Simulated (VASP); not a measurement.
The system is SrCl2.

```
CELL_PARAMETERS angstrom
0.00000 3.49765 3.49765
3.49765 0.00000 3.49765
3.49765 3.49765 0.00000
ATOMIC_POSITIONS crystal
Sr 0.00000 0.00000 0.00000
Cl 0.25000 0.25000 0.25000
Cl 0.75000 0.75000 0.75000
```

Program: VASP 6.6.1. Alike in all runs: task single point; no spin polarisation; cell as given; smearing gaussian 0.01 eV.

Order these runs on this cell by their band gap on the k mesh, lowest first.
A. level PBE; potentials or basis VASP PAW PBE potentials, release 64 (Sr_sv, Cl); k mesh 4 × 4 × 4; cutoff (eV) 500
B. level PBEsol; potentials or basis VASP PAW PBE potentials, release 64 (Sr_sv, Cl); k mesh 2 × 2 × 2; cutoff (eV) 500
C. level LDA; potentials or basis VASP PAW LDA potentials, release 64 (Sr_sv, Cl); k mesh 4 × 4 × 4; cutoff (eV) 500
D. level r2SCAN; potentials or basis VASP PAW PBE potentials, release 64 (Sr_sv, Cl); k mesh 4 × 4 × 4; cutoff (eV) 550

C (4.86 eV), B (5.09 eV), A (5.31 eV), D (5.94 eV).

Caveats: some runs use coarse meshes.

A k mesh can miss the band edges.

Wall-clock times with 3 atoms in the input: PBEsol single point, 12 s; LDA single point, 20 s; PBE single point, 39 s; r2SCAN single point, 2.3 min. They ran on one MPI rank of Intel Xeon 8259CL. This isn't a like-for-like benchmark. The hosts were shared with other jobs, which can slow a run.
